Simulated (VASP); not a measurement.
# KBr (Pm-3m) in VASP: G0W0 quasiparticle levels with r2SCAN

Aim: the G0W0 quasiparticle levels of KBr with r2SCAN.

All numbers are computed with VASP 6.6.1; they aren't measurements. Logs are shortened: lines on timing, memory, paths and dates and some standing lists are left out, and cuts for length are marked.

**1. The cell of the first run**

The structure is cubic, space group Pm-3m (No. 221). The conventional cell has a = 3.976 Å, b = 3.976 Å, c = 3.976 Å, α = 90.00°, β = 90.00°, γ = 90.00°. K (site symmetry m-3m) has 8 Br at 3.44 Å and 6 K at 3.98 Å within 4.5 Å. Br (site symmetry m-3m) has 8 K at 3.44 Å and 6 Br at 3.98 Å within 4.5 Å.

**2. G0W0 quasiparticle levels, r2SCAN**

POSCAR

```
KBr
1.0
    3.9763218101      0.0000000000      0.0000000000
    0.0000000000      3.9763218101      0.0000000000
    0.0000000000      0.0000000000      3.9763218101
K Br
1 1
Direct
    0.0000000000      0.0000000000      0.0000000000
    0.5000000000      0.5000000000      0.5000000000
```

INCAR.step1

```
SYSTEM = KBr
  PREC = Accurate
  ENCUT = 500
  EDIFF = 1E-8
  ISMEAR = 0
  SIGMA = 0.01
  LREAL = .FALSE.
  LASPH = .TRUE.
  NELM = 80
  ALGO = Normal
  LWAVE = .TRUE.
  LCHARG = .FALSE.
  METAGGA = R2SCAN
  LMIXTAU = .TRUE.
```

INCAR.step2

```
SYSTEM = KBr
  PREC = Accurate
  ENCUT = 500
  EDIFF = 1E-8
  ISMEAR = 0
  SIGMA = 0.01
  LREAL = .FALSE.
  LASPH = .TRUE.
  NELM = 1
  ALGO = Exact
  LWAVE = .TRUE.
  LCHARG = .FALSE.
  METAGGA = R2SCAN
  LMIXTAU = .TRUE.
  NBANDS = 244
  LOPTICS = .TRUE.
  ISTART = 1
```

INCAR.step3

```
SYSTEM = KBr
  PREC = Accurate
  ENCUT = 500
  EDIFF = 1E-8
  ISMEAR = 0
  SIGMA = 0.01
  LREAL = .FALSE.
  LASPH = .TRUE.
  ALGO = EVGW0
  LWAVE = .FALSE.
  LCHARG = .FALSE.
  METAGGA = R2SCAN
  LMIXTAU = .TRUE.
  NELMGW = 1
  NBANDS = 244
  ENCUTGW = 140.0
  NOMEGA = 96
  PRECFOCK = Fast
  ISTART = 1
  NBANDSGW = 16
  OMEGAMAX = 20
```

KPOINTS

```
Automatic mesh
0
G
  4 4 4
  0 0 0
```

Potentials or basis: VASP PAW PBE potentials, release 64 (K_sv_GW, Br_GW).

The run is started by

```sh
> cat potpaw_PBE.64/K_sv_GW/POTCAR potpaw_PBE.64/Br_GW/POTCAR > POTCAR
> cp INCAR.step1 INCAR
> mpirun -np 1 vasp_std > vasp.out
> cp INCAR.step2 INCAR
> mpirun -np 1 vasp_std > vasp.out
> cp INCAR.step3 INCAR
> mpirun -np 1 vasp_std > vasp.out
```

OUTCAR:

```text
SYSTEM = KBr
   PREC = Accurate
   ENCUT = 500
   EDIFF = 1E-8
   ISMEAR = 0
   LREAL = .FALSE.
   LASPH = .TRUE.
   METAGGA = R2SCAN
   NELMGW = 1
   ENCUTGW = 140.0
   PRECFOCK = Fast
   ISTART = 1

 ion  position               nearest neighbor table
   1  0.000  0.000  0.000-
   2  0.500  0.500  0.500-

  LATTYP: Found a simple cubic cell.
 ALAT       =     3.9763218101

  Lattice vectors:

 A1 = (   3.9763218101,   0.0000000000,   0.0000000000)
 A2 = (   0.0000000000,   3.9763218101,   0.0000000000)
 A3 = (   0.0000000000,   0.0000000000,   3.9763218101)

Analysis of symmetry for initial positions (statically):
=====================================================================
 Subroutine PRICEL returns:
 Original cell was already a primitive cell.

 Routine SETGRP: Setting up the symmetry group for a
 simple cubic supercell.

 Subroutine GETGRP returns: Found 48 space group operations
 (whereof 48 operations were pure point group operations)
 out of a pool of 48 trial point group operations.

The static configuration has the point symmetry O_h .

Analysis of symmetry for dynamics (positions and initial velocities):
=====================================================================
 Subroutine PRICEL returns:
 Original cell was already a primitive cell.

 Routine SETGRP: Setting up the symmetry group for a
 simple cubic supercell.

 Subroutine GETGRP returns: Found 48 space group operations
 (whereof 48 operations were pure point group operations)
 out of a pool of 48 trial point group operations.

The dynamic configuration has the point symmetry O_h .

 Subroutine INISYM returns: Found 48 space group operations
 (whereof 48 operations are pure point group operations),
 and found     1 'primitive' translations

----------------------------------------------------------------------------------------

                                     Primitive cell

[... 47 lines left out ...]
  0.000000  0.000000  0.000000      1.000000
  0.250000  0.000000  0.000000      6.000000
  0.500000  0.000000  0.000000      3.000000
  0.250000  0.250000  0.000000     12.000000
  0.500000  0.250000  0.000000     12.000000
  0.500000  0.500000  0.000000      3.000000
  0.250000  0.250000  0.250000      8.000000
  0.500000  0.250000  0.250000     12.000000
  0.500000  0.500000  0.250000      6.000000
  0.500000  0.500000  0.500000      1.000000
   k-points           NKPTS =     10   k-points in BZ     NKDIM =     64   number of bands    NBANDS=    244
   number of dos      NEDOS =    301   number of ions     NIONS =      2
   total plane-waves  NPLWV =  27000
   dimension x,y,z NGX =    30 NGY =   30 NGZ =   30
   dimension x,y,z NGXF=    60 NGYF=   60 NGZF=   60
   ions per type =               1   1
   NGX,Y,Z   is equivalent  to a cutoff of  12.54, 12.54, 12.54 a.u.
   NGXF,Y,Z  is equivalent  to a cutoff of  25.09, 25.09, 25.09 a.u.
 SYSTEM =  KBr
   PREC   = accura    normal or accurate (medium, high low for compatibility)
   ISTART =      1    job   : 0-new  1-cont  2-samecut
   ICHARG =      0    charge: 1-file 2-atom 10-const
   ISPIN  =      1    spin polarized calculation?
   LNONCOLLINEAR =      F non collinear calculations
   LSORBIT =      F    spin-orbit coupling
   LASPH  =      T    aspherical Exc in radial PAW
   ENCUT  =  500.0 eV  36.75 Ry    6.06 a.u.   7.25  7.25  7.25*2*pi/ulx,y,z
   NELM   =     60;   NELMIN=  2; NELMDL=  0     # of ELM steps
   EDIFF  = 0.1E-07   stopping-criterion for ELM
   LREAL  =      F    real-space projection
   EDIFFG = 0.1E-06   stopping-criterion for IOM
   NSW    =      0    number of steps for IOM
   IBRION =     -1    ionic relax: 0-MD 1-quasi-New 2-CG
   NFREE  =      0    steps in history (QN), initial steepest desc. (CG)
   ISIF   =      0    stress and relaxation
   ISYM   =      3    0-nonsym 1-usesym 2-fastsym
   POTIM  = 0.5000    time-step for ionic-motion
   TEBEG  =    0.0;   TEEND  =   0.0 temperature during run
   PSTRESS=    0.0 pullay stress
   NELECT =      16.0000    total number of electrons
   NUPDOWN=      -1.0000    fix difference up-down
   EMIN   =  10.00;   EMAX   =-10.00  energy-range for DOS
   EFERMI =   0.00;   METHOD = LEGACY
   ISMEAR =     0;   SIGMA  =   0.01  broadening in eV -4-tet -1-fermi 0-gaus
   EFERMI_NEDOS =   21; number of points for ismear=-14 and -15
   IALGO  =     38    algorithm
   IMIX   =      4    mixing-type and parameters
     AMIX     =   0.40;   BMIX     =  1.00
     AMIX_MAG =   1.60;   BMIX_MAG =  1.00
  volume/ion in A,a.u.               =      31.44       212.13
  Fermi-wavevector in a.u.,A,eV,Ry     =   1.037449  1.960494 14.643948  1.076300
  Thomas-Fermi vector in A             =   2.171887
   LORBIT       =      0    0 simple, 1 ext, 2 COOP (PROOUT), +10 PAW based schemes
   METAGGA = R2SCAN    functional components
   LHFCALC =     T    Hartree Fock is set to
   PRECFOCK=fast      Normal, Fast or Accurate (Low or Medium for compatibility)
   ENCUT4O =  -1.0   cutoff for four orbital integrals eV
   NKREDX  =     1    reduce k-point grid by
   NKREDY  =     1    reduce k-point grid by
   NKREDZ  =     1    reduce k-point grid by
   AEXX    =    1.0000 exact exchange contribution
   HFSCREEN=    0.0000 screening length (either q_TF or 0.3 A-1)
   HFSCREENC=   0.0000 screening length for correlation (either q_TF or 0.3 A-1)
   ENCUTFOCK=  -1.0 apply spherical cutoff to Coloumb kernel
   IVDW    =     0    specifies the selected vdW correction
   LEPSILON=     F    determine dielectric tensor
   LRPA    =     F    only Hartree local field effects (RPA)
   LRPAFORCE           =     F    calculate RPA forces
   ENCUTGW             = 140.0    cutoff for response function in eV
   ENCUTGWSOFT         = 112.0    soft cutoff for Coulomb kernel in GW response function in eV
   ENCUTLF             =  -1.0    cutoff for local field effects
   NELMGW              =     1    number of iterations in solving QP/BSE equation
   NELMHF              =     1    number of iterations in the inner HF iteration
   NKREDLFX            =     1    NKREDLFY  =   1   NKREDLFZ  =   1
 non-spin polarized calculation
 Gauss-broadening in eV      SIGMA  =   0.01
  energy-cutoff  :      500.00
  volume of cell :       62.87
 maximum number of plane-waves:      1628
 NGX is ok and might be reduce to    30
   NGX = 15   NGY = 15   NGZ = 15
 maximum number of plane-waves:       251

 QP shifts <psi_nk| G(iteration)W_0 |psi_nk>: iteration 1
 for sc-GW calculations column KS-energies equals QP-energies in previous step
 and V_xc(KS)=  KS-energies - (<T + V_ion + V_H > + <T+V_H+V_ion>^1  + <V_x>^1)

 k-point   1 :       0.0000    0.0000    0.0000
  band No.  KS-energies  QP-energies   sigma(KS)   V_xc(KS)     V^pw_x(r,r')   Z            occupation Imag(sigma)

      1     -29.2919     -30.2957     -21.5070     -19.8803     -30.7079       0.6171       2.0000       0.3874
      2     -12.9095     -13.7813     -15.9623     -14.7419     -22.0861       0.7144       2.0000       1.1993
      3     -11.9377     -14.5840     -21.7340     -18.4783     -24.7105       0.8128       2.0000       0.0601
      4     -11.9377     -14.5840     -21.7340     -18.4783     -24.7105       0.8128       2.0000       0.0601
      5     -11.9377     -14.5840     -21.7340     -18.4783     -24.7105       0.8128       2.0000       0.0601
      6       0.1365      -1.4113     -15.0712     -13.1639     -16.5745       0.8115       2.0000       0.0305
[... 175 lines left out ...]
      2     -12.4658     -13.3107     -16.3528     -15.1285     -22.2795       0.6900       2.0000       1.0631
      3     -12.0618     -14.7150     -21.5444     -18.2738     -24.5188       0.8112       2.0000       0.0555
      4     -12.0618     -14.7150     -21.5444     -18.2738     -24.5188       0.8112       2.0000       0.0555
      5     -12.0618     -14.7150     -21.5444     -18.2738     -24.5188       0.8112       2.0000       0.0555
      6      -1.1448      -2.8274     -14.1402     -12.0406     -15.8480       0.8014       2.0000       0.0390
[... 8 lines left out ...]
     15      12.3945      15.2700     -10.0670     -13.5457      -6.3129       0.8266       0.0000      -0.0865
     16      12.3945      15.2700     -10.0670     -13.5457      -6.3129       0.8266       0.0000      -0.0865
```

OUTCAR.step1:

```text
SYSTEM = KBr
   PREC = Accurate
   ENCUT = 500
   EDIFF = 1E-8
   ISMEAR = 0
   LREAL = .FALSE.
   LASPH = .TRUE.
[... 354 lines left out ...]
      0.00000      0.00000      0.00000         0.000000      0.000000      0.000000
      1.98816      1.98816      1.98816         0.000000      0.000000      0.000000
 -----------------------------------------------------------------------------------
    total drift:                               -0.000000     -0.000000     -0.000000

  FREE ENERGIE OF THE ION-ELECTRON SYSTEM (eV)
  ---------------------------------------------------
  free  energy   TOTEN  =       -25.5938036428 eV

  energy  without entropy=      -25.5938036428  energy(sigma->0) =      -25.59380364
```

Wall time 5.4 min (1 thread of AMD EPYC 9R45 (Zen 5), shared host); peak memory 0.86 GiB.

What came out:

```yaml
Quasiparticle_gap: 6.73 eV
Least_direct_quasiparticle_gap: 7.04 eV
Band_gap_of_the_starting_levels_on_the_mesh: 4.76 eV
Least_direct_gap_of_the_starting_levels_on_the_mesh: 5.04 eV
```

Caveat: the k points lie up to 0.40 Å⁻¹ apart; bands, screening cutoff and mesh are small and nothing is extrapolated, so the quasiparticle values aren't converged; the structure was generated, so it needn't be the stable form of KBr.
